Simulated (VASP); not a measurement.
Input of a VASP 6.6.1 run:

File INCAR:

```
ALGO = Normal ; EDIFF = 1E-6
ENCUT = 520 ; GGA = PE
ISIF = 2 ; ISMEAR = 0
LASPH = T ; LCHARG = F
LREAL = F ; LWAVE = F
NBANDS = 16 ; NELM = 80
PREC = Accurate ; SIGMA = 0.05
```

Contents of KPOINTS:

```
k-points
0
Gamma
  10 10 10
```

Contents of POSCAR:

```
GaN
1.0
    0.0000000000      2.2535006075      2.2535006075
    2.2535006075      0.0000000000      2.2535006075
    2.2535006075      2.2535006075      0.0000000000
Ga N
1 1
Direct
    0.0665631061      0.0665631061     -0.1136303298
    0.7500000000      0.7500000000      0.7500000000
```

Potentials or basis: VASP PAW PBE potentials, release 64 (Ga_d, N).

The run is started by

```console
$ cat potpaw_PBE.64/Ga_d/POTCAR potpaw_PBE.64/N/POTCAR > POTCAR
$ mpirun -np 1 vasp_std > vasp.out
```

**Question.** What does it give for the band gap on the k mesh?

**Answer.** 1.44 eV, direct.

**Question.** Predict the largest force.

**Answer.** 2.947 eV/Å.

**Question.** Estimate the pressure.

**Answer.** 13.2 GPa.

Forces in eV/Å, atoms in the order of the input:
```
Ga   0.075  0.075 -2.945
N   -0.075 -0.075  2.945
```

Caveat: the cell differs from its parent crystal (atom 1 (Ga) moved by (-0.150, +0.300) A along [1 1 0] and z); forces of over 1 eV/Å act on the atoms, so gaps and moduli don't describe the material at rest.

Run time: the PBE single point behind this (2 atoms in its input) took 1.7 min of wall time on one MPI rank of Intel Xeon 8259CL. The host was shared, so the time is rough.
